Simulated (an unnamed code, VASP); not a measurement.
**Two plane-wave programs on Ta4O**

```
Ta O
1.0
     3.25750    0.00000    0.00000
     0.00000    3.25750    0.00000
     0.00000    0.00000    7.40934
Ta O
4 1
Direct
  0.00000 0.00000 0.50000
  0.50000 0.50000 0.78316
  0.50000 0.50000 0.21684
  0.00000 0.00000 0.00000
  0.50000 0.50000 0.50000
```

Alike in both runs: task single point; functional PBEsol; k mesh 10 × 10 × 6; occupations gaussian, width 0.1 eV; no spin polarisation.

```csv
,VASP,unnamed code
version,VASP 6.6.1,unnamed code
potentials or method,"VASP PAW PBE potentials, release 64 (Ta_pv, O)","scalar-relativistic, plane waves, PAW"
plane-wave cutoff (eV),520,420
valence electrons in the cell,50,58
```

The unnamed code gave:

```
gap on the k mesh at the Fermi level (eV)                     : none
pressure (GPa)                                                : -8.1
traceless stress, the component that is largest in VASP (GPa) : -0.46
rms of the force components (eV/Å)                            : 0.036
```

**Question.** What did VASP give for the same quantities?

**Answer.** gap on the k mesh at the Fermi level (eV): none; pressure (GPa): -7.8; traceless stress, the component that is largest in VASP (GPa): -0.33; rms of the force components (eV/Å): 0.023.

VASP's potentials were made for PBE, not for PBEsol. Atom by atom the forces differ by 0.013 eV/Å (rms over components). A gap of «none» marks a metal or a gap that the smearing closes. VASP's potentials hold 50 valence electrons a cell and the unnamed code's 58, so a difference there can come from the potentials and not from the codes.

Neither program's run includes spin-orbit coupling.

Time and hardware:

- unnamed code: 12 s of wall time on 1 thread of an Arm Neoverse V1, started by `dft run input.yaml --threads 1 --pin off --max-ram 2560MiB --backend cpu --events-out ev --progress --plain --runs-dir out`.

Each time is that of a single run on a host shared with other jobs, which can slow it. A run may also have computed things that aren't shown. The unnamed code was a development build. These times show the scale of the cost.
